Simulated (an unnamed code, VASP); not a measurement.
# One calculation of WSe2, two programs

INCAR

```
SYSTEM = WSe2
PREC = Accurate ; ENCUT = 520
EDIFF = 1E-6 ; ISMEAR = 0
SIGMA = 0.05 ; LREAL = .FALSE.
LASPH = .TRUE. ; NELM = 80
ALGO = Normal ; ISIF = 2
LWAVE = .FALSE. ; LCHARG = .TRUE.
GGA = PS ; LELF = .TRUE.
LVHAR = .TRUE. ; NBANDS = 20
```

Contents of KPOINTS:

```
regular mesh
0
G
  12 12 2
  0 0 0
```

File POSCAR:

```
WSe2
1.0
    3.3179375931      0.0000000000      0.0000000000
   -1.6589687966      2.8734182438      0.0000000000
    0.0000000000      0.0000000000     16.6581424200
W Se
1 2
Direct
   -0.0179394873     -0.0358789746      0.0000000000
    0.3542143868      0.7084287736      0.0997865200
    0.3542143868      0.7084287736      0.9002134800
```

Input for the unnamed code:

```yaml
crystal:
  lattice:
    - [3.3179375931, 0.0, 0.0]
    - [-1.6589687966, 2.8734182438, 0.0]
    - [0.0, 0.0, 16.65814242]
  atoms:
    - { symbol: W, position: [-0.0179394873, -0.0358789746, 0.0] }
    - { symbol: Se, position: [0.3542143868, 0.7084287736, 0.09978652] }
    - { symbol: Se, position: [0.3542143868, 0.7084287736, 0.90021348] }
basis:
  ecutwfc: 420
kpoints:
  mp_grid: { grid: [12, 12, 2] }
hamiltonian:
  xc: pbesol
scf:
  occupations: { method: gaussian, width: 0.05 }
output:
  forces: true
  stress: true
  eigenvalues: true
  write_density: true
  write_potential: true
  elf: true
  volumetric_format: npy
```

Change from the starting cell: mode 6 (241.7 1/cm) frozen in, largest displacement +0.120 Å.

Alike in both runs: task single point; functional PBEsol; k mesh 12 × 12 × 2; occupations gaussian, width 0.05 eV; no spin polarisation.

|  | VASP | unnamed code |
| --- | --- | --- |
| version | VASP 6.6.1 | unnamed code |
| potentials or method | VASP PAW PBE potentials, release 64 (W_sv, Se) | scalar-relativistic, plane waves, PAW |
| plane-wave cutoff (eV) | 520 | 420 |
| valence electrons in the cell | 26 | 46 |

```tsv
	VASP	unnamed code	unnamed code less VASP
gap on the k mesh at the Fermi level (eV)	1.47	1.47	+0.002
least direct gap on the mesh (eV)	1.47	1.47	+0.004
rms of the force components (eV/Å)	1.520	1.510	-0.0094
```

VASP's potentials were made for PBE, not for PBEsol. Atom by atom the forces differ by 0.029 eV/Å (rms over components). With one functional, cell and mesh, what is left measures potentials, basis and numerics. VASP's potentials hold 26 valence electrons a cell and the unnamed code's 46, so a difference there can come from the potentials and not from the codes. The unnamed code's warnings: xc potential rough in thin density.

Spin-orbit coupling is off throughout.

How long it took:

- unnamed code: 29 s of wall time on 2 threads of an Intel Xeon Platinum 8175M (Skylake/Cascade Lake), started by `dft run input.yaml --threads 2 --pin off --max-ram 5120MiB --backend cpu --events-out ev --progress --plain --runs-dir out`.

Each run was timed once on a host shared with other jobs, which can slow it. A run may also have computed things that aren't shown. The unnamed code was a development build.
